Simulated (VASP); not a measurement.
Set up this calculation in VASP 6.6.1, as the native input.

| Item | Value |
| --- | --- |
| Task | single point |
| Functional | PBE |
| Potentials or basis | VASP PAW PBE potentials, release 64 (C, W_sv) |
| Cutoff | 520 eV |
| k mesh | 15 × 15 × 1 |
| Occupations | methfessel-paxton, width 0.1 eV |
| Spin | no spin polarisation |
| Dipole correction | yes |
| Further INCAR settings | ALGO = Normal; EDIFF = 1e-07; NBANDS = 38 |

The structure of W3C4 lies in POSCAR:

```
W3C4
1.0
    1.4602435473      2.5292160153      0.0000000000
   -2.9204870946      0.0000000000      0.0000000000
    0.0000000000      0.0000000000     28.5828597884
C W
4 3
Direct
    0.6666666667      0.3333333333      0.2099160142
    0.6666666667      0.3333333333      0.3010417810
    0.6666666667      0.3333333333      0.3983421608
    0.6666666667      0.3333333333      0.4894660285
    0.0000000000      0.0000000000      0.2481045523
    0.0000000000      0.0000000000      0.3496915078
    0.0000000000      0.0000000000      0.4512777472
```

The input as run:

INCAR

```
ALGO = Normal
DIPOL = 0.5 0.5 0.350
EDIFF = 1E-7
ENCUT = 520
GGA = PE
IDIPOL = 3
ISIF = 2
ISMEAR = 1
LASPH = T
LCHARG = F
LDIPOL = T
LREAL = F
LWAVE = F
NBANDS = 38
NELM = 100
PREC = Accurate
SIGMA = 0.1
```

KPOINTS

```
k-points
0
Gamma
  15 15 1
```

Potentials or basis: VASP PAW PBE potentials, release 64 (C, W_sv).

The run is started by

```bash
$ cat potpaw_PBE.64/C/POTCAR potpaw_PBE.64/W_sv/POTCAR > POTCAR
$ mpirun -np 1 vasp_std > vasp.out
```

Results of the run:

```json
{"Largest force": "0.092 eV/Å", "Band gap on the k mesh": "zero (bands 29 and 30 overlap by 0.70 eV)"}
```

Caveat: spin-orbit coupling is left out, which moves the levels of the heavy elements.

It took 3.9 min on 1 thread of Intel(R) Xeon(R) 6975P-C (Granite Rapids), with other jobs on the host, peak memory 0.44 GiB.
